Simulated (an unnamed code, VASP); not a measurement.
## Rb3P2: VASP beside the unnamed code

The input INCAR:

```
PREC     = Accurate       # precision mode
ENCUT    = 520            # plane-wave cutoff, eV
EDIFF    = 1E-6           # SCF threshold, eV
ISMEAR   = 0              # smearing method
SIGMA    = 0.1            # smearing width, eV
LREAL    = False          # projectors in reciprocal space
LASPH    = True           # aspherical terms in the spheres
NELM     = 80             # most SCF steps
ALGO     = Normal         # electronic algorithm
ISIF     = 2              # what is computed and relaxed
LWAVE    = False          # write WAVECAR
LCHARG   = False          # write CHGCAR
GGA      = PE             # functional
NBANDS   = 26             # bands
```

File KPOINTS:

```
regular mesh
0
Gamma
  6 6 6
```

POSCAR

```
Rb3P2
1.0
    2.1510719980      1.2419219971      9.9713098540
   -2.1510719980      1.2419219971      9.9713098540
    0.0000000000     -2.4838439941      9.9713098540
Rb P
3 2
Direct
    0.0000000000      0.0000000000      0.0000000000
    0.2095000000      0.2095000000      0.2095000000
    0.7905000000      0.7905000000      0.7905000000
    0.4000000000      0.4000000000      0.4000000000
    0.6000000000      0.6000000000      0.6000000000
```

Input for the unnamed code:

```yaml
crystal:
  lattice:
    - [2.151071998, 1.2419219971, 9.971309854]
    - [-2.151071998, 1.2419219971, 9.971309854]
    - [0.0, -2.4838439941, 9.971309854]
  atoms:
    - { symbol: Rb, position: [0.0, 0.0, 0.0] }
    - { symbol: Rb, position: [0.2095, 0.2095, 0.2095] }
    - { symbol: Rb, position: [0.7905, 0.7905, 0.7905] }
    - { symbol: P, position: [0.4, 0.4, 0.4] }
    - { symbol: P, position: [0.6, 0.6, 0.6] }
basis:
  ecutwfc: 420
kpoints:
  mp_grid: { grid: [6, 6, 6] }
hamiltonian:
  xc: pbe
scf:
  occupations: { method: gaussian, width: 0.1 }
  lower_state_search: "off"
output:
  forces: true
  stress: true
  eigenvalues: true
```

Alike in both runs: task single point; functional PBE; k mesh 6 × 6 × 6; occupations gaussian, width 0.1 eV; no spin polarisation.

|  | VASP | unnamed code |
| --- | --- | --- |
| version | VASP 6.6.1 | unnamed code |
| potentials or method | VASP PAW PBE potentials, release 64 (Rb_sv, P) | scalar-relativistic, plane waves, PAW |
| plane-wave cutoff (eV) | 520 | 420 |
| valence electrons in the cell | 37 | 37 |

VASP gave:

| Item | Value |
| --- | --- |
| gap on the k mesh at the Fermi level (eV) | none |
| pressure (GPa) | 7.3 |
| traceless stress, the component that is largest in VASP (GPa) | 1.09 |
| rms of the force components (eV/Å) | 0.227 |

Question: Estimate the unnamed code's values.

Answer: gap on the k mesh at the Fermi level (eV): none; pressure (GPa): 7.3; traceless stress, the component that is largest in VASP (GPa): 1.08; rms of the force components (eV/Å): 0.223.

Atom by atom the forces differ by 0.005 eV/Å (rms over components). A gap of «none» marks a metal or a gap that the smearing closes. With one functional, cell and mesh, what is left measures potentials, basis and numerics.

How long it took:

- unnamed code: 6.1 s of wall time on 1 thread of an Intel Xeon Platinum 8488C (Sapphire Rapids), started by `dft run input.yaml --threads 1 --pin off --max-ram 2560MiB --backend cpu --events-out ev --progress --plain --runs-dir out`.

Each run was timed once on a shared host, so it is rough. A run may also have computed things that aren't shown. The unnamed code was a development build. These times show the scale of the cost.
